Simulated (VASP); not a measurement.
# Si2Ni (Fm-3m) in VASP: single point with PBE

Aim: the single point of Si2Ni with PBE.

Program: VASP 6.6.1. These are calculated values, not measurements. Logs are shortened: lines on timing, memory, paths and dates and some standing lists are left out, and cuts for length are marked.

### Step 1. The cell of the first run

The structure is cubic, space group Fm-3m (No. 225). The conventional cell has a = 5.448 Å, b = 5.448 Å, c = 5.448 Å, α = 90.00°, β = 90.00°, γ = 90.00°. Si (site symmetry -43m) has 4 Ni at 2.36 Å and 6 Si at 2.72 Å within 3.1 Å. Within 3.1 Å of Ni (site symmetry m-3m) lie 8 Si at 2.36 Å.

### Step 2. Single point, PBE, collinear spin, ferromagnetic start

Contents of INCAR:

```
PREC = Accurate ; ENCUT = 600
EDIFF = 1E-6 ; ISMEAR = 0
SIGMA = 0.1 ; LREAL = F
LASPH = T ; NELM = 200
ALGO = Normal ; ISIF = 2
LWAVE = F ; LCHARG = F
ISPIN = 2 ; MAGMOM = 0 0 0 0 0 0 0 0 2 2 2 2
LORBIT = 11 ; LMAXMIX = 4
GGA = PE ; NBANDS = 52
GGA_COMPAT = F
```

Contents of KPOINTS:

```
Automatic mesh
0
Gamma
  6 6 6
```

Contents of POSCAR:

```
Si2Ni
1.0
    5.4482076438      0.0000000000      0.0000000000
    0.0000000000     -5.4482076438      0.0000000000
    0.0000000000      0.0000000000     -5.4482076438
Si Ni
8 4
Direct
    0.2500000000      0.2500000000      0.2500000000
    0.7500000000      0.7500000000      0.2500000000
    0.7500000000      0.2500000000      0.7500000000
    0.2500000000      0.7500000000      0.7500000000
    0.7500000000      0.7500000000      0.7500000000
    0.2500000000      0.2500000000      0.7500000000
    0.2500000000      0.7500000000      0.2500000000
    0.7500000000      0.2500000000      0.2500000000
    0.0000000000      0.0000000000      0.0000000000
    0.5000000000      0.5000000000      0.0000000000
    0.5000000000      0.0000000000      0.5000000000
    0.0000000000      0.5000000000      0.5000000000
```

Potentials or basis: VASP PAW PBE potentials, release 64 (Si, Ni).

The run is started by

```console
$ cat potpaw_PBE.64/Si/POTCAR potpaw_PBE.64/Ni/POTCAR > POTCAR
$ mpirun -np 1 vasp_std > vasp.out
```

OUTCAR:

```text
PREC = Accurate
   ENCUT = 600
   EDIFF = 1E-6
   ISMEAR = 0
   LREAL = F
   LASPH = T
   NELM = 200
   ISIF = 2
   ISPIN = 2
   LORBIT = 11
   GGA = PE

 ion  position               nearest neighbor table
   1  0.250  0.250  0.250-   9 2.36  10 2.36  11 2.36  12 2.36   7 2.72   8 2.72   6 2.72   6 2.72
                             7 2.72   8 2.72
   2  0.750  0.750  0.250-   9 2.36  10 2.36  11 2.36  12 2.36   7 2.72   8 2.72   5 2.72   5 2.72
                             8 2.72   7 2.72
   3  0.750  0.250  0.750-   9 2.36  10 2.36  11 2.36  12 2.36   6 2.72   8 2.72   5 2.72   8 2.72
                             5 2.72   6 2.72
   4  0.250  0.750  0.750-   9 2.36  10 2.36  11 2.36  12 2.36   6 2.72   7 2.72   5 2.72   7 2.72
                             6 2.72   5 2.72
   5  0.750  0.750  0.750-   9 2.36  10 2.36  11 2.36  12 2.36   3 2.72   4 2.72   2 2.72   2 2.72
                             3 2.72   4 2.72
   6  0.250  0.250  0.750-   9 2.36  10 2.36  11 2.36  12 2.36   3 2.72   4 2.72   1 2.72   1 2.72
                             4 2.72   3 2.72
   7  0.250  0.750  0.250-   9 2.36  10 2.36  11 2.36  12 2.36   2 2.72   4 2.72   1 2.72   4 2.72
                             1 2.72   2 2.72
   8  0.750  0.250  0.250-   9 2.36  10 2.36  11 2.36  12 2.36   2 2.72   3 2.72   1 2.72   3 2.72
                             2 2.72   1 2.72
   9  0.000  0.000  0.000-   1 2.36   2 2.36   3 2.36   4 2.36   5 2.36   6 2.36   7 2.36   8 2.36

  10  0.500  0.500  0.000-   1 2.36   2 2.36   3 2.36   4 2.36   5 2.36   6 2.36   7 2.36   8 2.36

  11  0.500  0.000  0.500-   1 2.36   2 2.36   3 2.36   4 2.36   5 2.36   6 2.36   7 2.36   8 2.36

  12  0.000  0.500  0.500-   1 2.36   2 2.36   3 2.36   4 2.36   5 2.36   6 2.36   7 2.36   8 2.36

  LATTYP: Found a simple cubic cell.
 ALAT       =     5.4482076438

  Lattice vectors:

 A1 = (   5.4482076438,   0.0000000000,   0.0000000000)
 A2 = (   0.0000000000,  -5.4482076438,   0.0000000000)
 A3 = (   0.0000000000,   0.0000000000,  -5.4482076438)

Analysis of symmetry for initial positions (statically):
=====================================================================
 Subroutine PRICEL returns following result:

  LATTYP: Found a face centered cubic cell.
 ALAT       =     5.4482076438
[... 12 lines left out ...]
 Subroutine GETGRP returns: Found 48 space group operations
 (whereof 48 operations were pure point group operations)
 out of a pool of 48 trial point group operations.

The static configuration has the point symmetry O_h .

Analysis of symmetry for dynamics (positions and initial velocities):
=====================================================================
 Subroutine PRICEL returns following result:

  LATTYP: Found a face centered cubic cell.
 ALAT       =     5.4482076438
[... 12 lines left out ...]
 Subroutine GETGRP returns: Found 48 space group operations
 (whereof 48 operations were pure point group operations)
 out of a pool of 48 trial point group operations.

The dynamic configuration has the point symmetry O_h .

Analysis of structural, dynamic, and magnetic symmetry:
=====================================================================
 Subroutine PRICEL returns following result:

  LATTYP: Found a face centered cubic cell.
 ALAT       =     5.4482076438
[... 12 lines left out ...]
 Subroutine GETGRP returns: Found 48 space group operations
 (whereof 48 operations were pure point group operations)
 out of a pool of 48 trial point group operations.

The overall configuration has the point symmetry O_h .

 Subroutine INISYM returns: Found 48 space group operations
 (whereof 48 operations are pure point group operations),
 and found     4 'primitive' translations

----------------------------------------------------------------------------------------

                                     Primitive cell

  volume of cell :      40.4297

  direct lattice vectors                    reciprocal lattice vectors
     2.724103822  2.724103822  0.000000000     0.183546602  0.183546602  0.183546602
     2.724103822  0.000000000 -2.724103822     0.183546602 -0.183546602 -0.183546602
     0.000000000  2.724103822 -2.724103822    -0.183546602  0.183546602 -0.183546602

  length of vectors
     3.852464570  3.852464570  3.852464570     0.317912040  0.317912040  0.317912040

[... 78 lines left out ...]
   LREAL  =      F    real-space projection
   EDIFFG = 0.1E-04   stopping-criterion for IOM
   NSW    =      0    number of steps for IOM
   IBRION =     -1    ionic relax: 0-MD 1-quasi-New 2-CG
   NFREE  =      0    steps in history (QN), initial steepest desc. (CG)
   ISIF   =      2    stress and relaxation
   ISYM   =      2    0-nonsym 1-usesym 2-fastsym
   POTIM  = 0.5000    time-step for ionic-motion
   TEBEG  =    0.0;   TEEND  =   0.0 temperature during run
   PSTRESS=    0.0 pullay stress
   NELECT =      72.0000    total number of electrons
   NUPDOWN=      -1.0000    fix difference up-down
   EMIN   =  10.00;   EMAX   =-10.00  energy-range for DOS
   EFERMI =   0.00;   METHOD = LEGACY
   ISMEAR =     0;   SIGMA  =   0.10  broadening in eV -4-tet -1-fermi 0-gaus
   EFERMI_NEDOS =   21; number of points for ismear=-14 and -15
   IALGO  =     38    algorithm
   IMIX   =      4    mixing-type and parameters
     AMIX     =   0.40;   BMIX     =  1.00
     AMIX_MAG =   1.60;   BMIX_MAG =  1.00
  volume/ion in A,a.u.               =      13.48        90.94
  Fermi-wavevector in a.u.,A,eV,Ry     =   1.250063  2.362277 21.261257  1.562658
  Thomas-Fermi vector in A             =   2.384075
   LORBIT       =     11    0 simple, 1 ext, 2 COOP (PROOUT), +10 PAW based schemes
   GGA     = PE    functional components
   LHFCALC =     F    Hartree Fock is set to
   AEXX    =    0.0000 exact exchange contribution
   IVDW    =     0    specifies the selected vdW correction
   LEPSILON=     F    determine dielectric tensor
   LRPA    =     F    only Hartree local field effects (RPA)
 spin polarized calculation
 Gauss-broadening in eV      SIGMA  =   0.10
  energy-cutoff  :      600.00
  volume of cell :      161.72
 maximum number of plane-waves:      5449
 NGX is ok and might be reduce to    48
   NGX = 21   NGY = 21   NGZ = 21

 number of electron      72.0000048 magnetization       0.0083579

 number of electron      72.0000048 magnetization      -0.0011634

 Free energy of the ion-electron system (eV)
  ---------------------------------------------------
  ext. energy  EPLUGINS =         0.00000000
  ---------------------------------------------------
  free energy    TOTEN  =       -69.47907991 eV

  energy without entropy =      -69.45113495  energy(sigma->0) =      -69.46510743

 E-fermi :  10.1001     XC(G=0): -11.4798

 val. band max:       10.0854748132   @ k =   0.1667   0.1667   0.1667
 cond. band min:      10.1712185442   @ k =   0.3333   0.3333   0.1667
 fundamental gap:      0.0857437310
 Fermi energy:        10.1000852006

 spin component 1

 k-point     1 :       0.0000    0.0000    0.0000
  band No.  band energies     occupation
      1      -3.5207      1.00000
      2       0.3797      1.00000
      3       0.3797      1.00000
      4       0.3797      1.00000
      5       2.2573      1.00000
      6       2.2573      1.00000
[... 1009 lines left out ...]
     47      11.9129      0.00000
     48      11.9129      0.00000
 Fermi energy:        10.1000852006

 spin component 2

 k-point     1 :       0.0000    0.0000    0.0000
  band No.  band energies     occupation
      1      -3.5208      1.00000
      2       0.3796      1.00000
      3       0.3796      1.00000
      4       0.3796      1.00000
      5       2.2572      1.00000
      6       2.2572      1.00000
[... 1009 lines left out ...]
     47      11.9128      0.00000
     48      11.9128      0.00000
 [bands above 48 left out]

------------------------ aborting loop because EDIFF is reached ----------------------------------------

  FORCE on cell =-STRESS in cart. coord.  units (eV):
  Direction    XX          YY          ZZ          XY          YZ          ZX
  --------------------------------------------------------------------------------------
  -------------------------------------------------------------------------------------
  Total        0.1008115      0.1008115      0.1008115     -0.0000000      0.0000000      0.0000000
  in kB        0.9987570      0.9987570      0.9987570     -0.0000000      0.0000000      0.0000000
  external PRESSURE =       0.9987570 kB  Pullay stress =       0.0000000 kB

 VOLUME and BASIS-vectors are now :
 -----------------------------------------------------------------------------
  energy-cutoff  :      600.00
  volume of cell :      161.72
      direct lattice vectors                 reciprocal lattice vectors
     5.448207644  0.000000000  0.000000000     0.183546602  0.000000000  0.000000000
     0.000000000 -5.448207644  0.000000000     0.000000000 -0.183546602  0.000000000
     0.000000000  0.000000000 -5.448207644     0.000000000  0.000000000 -0.183546602

 POSITION                                       TOTAL-FORCE (eV/Angst)
 -----------------------------------------------------------------------------------
      1.36205     -1.36205     -1.36205        -0.000000      0.000000     -0.000000
      4.08616     -4.08616     -1.36205        -0.000000     -0.000000     -0.000000
      4.08616     -1.36205     -4.08616        -0.000000      0.000000      0.000000
      1.36205     -4.08616     -4.08616         0.000000     -0.000000      0.000000
      4.08616     -4.08616     -4.08616        -0.000000      0.000000      0.000000
      1.36205     -1.36205     -4.08616        -0.000000     -0.000000      0.000000
      1.36205     -4.08616     -1.36205        -0.000000      0.000000      0.000000
      4.08616     -1.36205     -1.36205        -0.000000      0.000000      0.000000
      0.00000      0.00000      0.00000         0.000000      0.000000     -0.000000
      2.72410     -2.72410      0.00000        -0.000000      0.000000     -0.000000
      2.72410      0.00000     -2.72410         0.000000     -0.000000      0.000000
      0.00000     -2.72410     -2.72410         0.000000     -0.000000      0.000000
 -----------------------------------------------------------------------------------
    total drift:                                0.000000      0.000000      0.000000

  FREE ENERGIE OF THE ION-ELECTRON SYSTEM (eV)
  ---------------------------------------------------
  free  energy   TOTEN  =       -69.4790799056 eV

  energy  without entropy=      -69.4511349549  energy(sigma->0) =      -69.46510743

 total charge

# of ion       s       p       d       tot
------------------------------------------
    1        0.748   0.827   0.000   1.575
    2        0.748   0.827   0.000   1.575
    3        0.748   0.827   0.000   1.575
    4        0.748   0.827   0.000   1.575
    5        0.748   0.827   0.000   1.575
    6        0.748   0.827   0.000   1.575
    7        0.748   0.827   0.000   1.575
    8        0.748   0.827   0.000   1.575
    9        0.547   0.761   8.442   9.750
   10        0.547   0.761   8.442   9.750
   11        0.547   0.761   8.442   9.750
   12        0.547   0.761   8.442   9.750
--------------------------------------------------
tot          8.171   9.659  33.767  51.596

 magnetization (x)

# of ion       s       p       d       tot
------------------------------------------
    1       -0.000  -0.000   0.000  -0.000
    2       -0.000  -0.000   0.000  -0.000
    3       -0.000  -0.000   0.000  -0.000
    4       -0.000  -0.000   0.000  -0.000
    5       -0.000  -0.000   0.000  -0.000
    6       -0.000  -0.000   0.000  -0.000
    7       -0.000  -0.000   0.000  -0.000
    8       -0.000  -0.000   0.000  -0.000
    9       -0.000  -0.000  -0.000  -0.000
   10       -0.000  -0.000  -0.000  -0.000
   11       -0.000  -0.000  -0.000  -0.000
   12       -0.000  -0.000  -0.000  -0.000
--------------------------------------------------
tot         -0.000  -0.000  -0.000  -0.000
```

Wall time 14 min (1 thread of Oxide Virtual Turin-like, shared host); peak memory 0.53 GiB.

What came out:

```yaml
Free_energy: -69.4791 eV
Pressure: 0.1 GPa
Band_gap_on_the_k_mesh: zero (filled and empty bands overlap)
Net_moment: 0.00 μB per cell
Valence_electrons_inside_the_program's_atomic_spheres: Si 1.57; Ni 9.75
```

Caveat: the moments typed at the start vanished in this run.

The gap in the log of VASP goes by the Fermi energy; the results here count the filled bands.